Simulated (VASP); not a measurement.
Write the native input for VASP 6.6.1 that does the following.

```yaml
Task: single point
Functional: r2SCAN
Potentials_or_basis: VASP PAW PBE potentials, release 64 (Ta_pv, Sb)
Cutoff: 520 eV
k_mesh: 10 × 10 × 10
Occupations: gaussian, width 0.05 eV
Spin: no spin polarisation
Dipole_correction: no
Further_INCAR_settings: ALGO = Normal; EDIFF = 1e-06; NBANDS = 15
```

The system is TaSb.

```
Ta Sb
1.0
     0.00000    3.12396    3.12396
     3.12396    0.00000    3.12396
     3.12396    3.12396    0.00000
Ta Sb
1 1
Direct
  0.98079 0.01921 0.01921
  0.25000 0.25000 0.25000
```

This cell differs from its parent crystal: atom 1 (Ta) moved 0.12 Å along x.

One way to write it, as run:

POSCAR

```
TaSb
1.0
    0.0000000000      3.1239570904      3.1239570904
    3.1239570904      0.0000000000      3.1239570904
    3.1239570904      3.1239570904      0.0000000000
Ta Sb
1 1
Direct
   -0.0192064098      0.0192064098      0.0192064098
    0.2500000000      0.2500000000      0.2500000000
```

INCAR.step1

```
  PREC = Accurate
  ENCUT = 520
  ISMEAR = 0
  SIGMA = 0.05
  LREAL = F
  LASPH = T
  NELM = 100
  NBANDS = 15
  GGA = PE
  ALGO = Normal
  EDIFF = 1E-4
  LWAVE = T
  LCHARG = F
```

INCAR.step2

```
  PREC = Accurate
  ENCUT = 520
  EDIFF = 1E-6
  ISMEAR = 0
  SIGMA = 0.05
  LREAL = F
  LASPH = T
  NELM = 100
  ALGO = Normal
  ISIF = 2
  LWAVE = F
  LCHARG = T
  METAGGA = R2SCAN
  LMIXTAU = T
  LELF = T
  LVHAR = T
  NBANDS = 15
  ISTART = 1
```

KPOINTS

```
regular mesh
0
Gamma
  10 10 10
```

Potentials or basis: VASP PAW PBE potentials, release 64 (Ta_pv, Sb).

Command:

```bash
$ cat potpaw_PBE.64/Ta_pv/POTCAR potpaw_PBE.64/Sb/POTCAR > POTCAR
$ cp INCAR.step1 INCAR
$ mpirun -np 1 vasp_std > vasp.out
$ cp INCAR.step2 INCAR
$ mpirun -np 1 vasp_std > vasp.out
```

It gave:

```json
{
  "Pressure": "0.6 GPa",
  "Largest force": "1.155 eV/Å",
  "Band gap on the k mesh": "zero (bands 8 and 9 overlap by 0.37 eV)"
}
```

Caveat: the cell differs from its parent crystal (atom 1 (Ta) moved 0.12 Å along x); the PAW data sets were made with another functional, which shifts forces and pressure a little; spin-orbit coupling is left out, which moves the levels of the heavy elements.

Run time: 6.8 min on 1 thread of Intel(R) Xeon(R) Platinum 8259CL CPU @ 2.50GHz (Skylake/Cascade Lake) (shared host), peak memory 0.34 GiB.
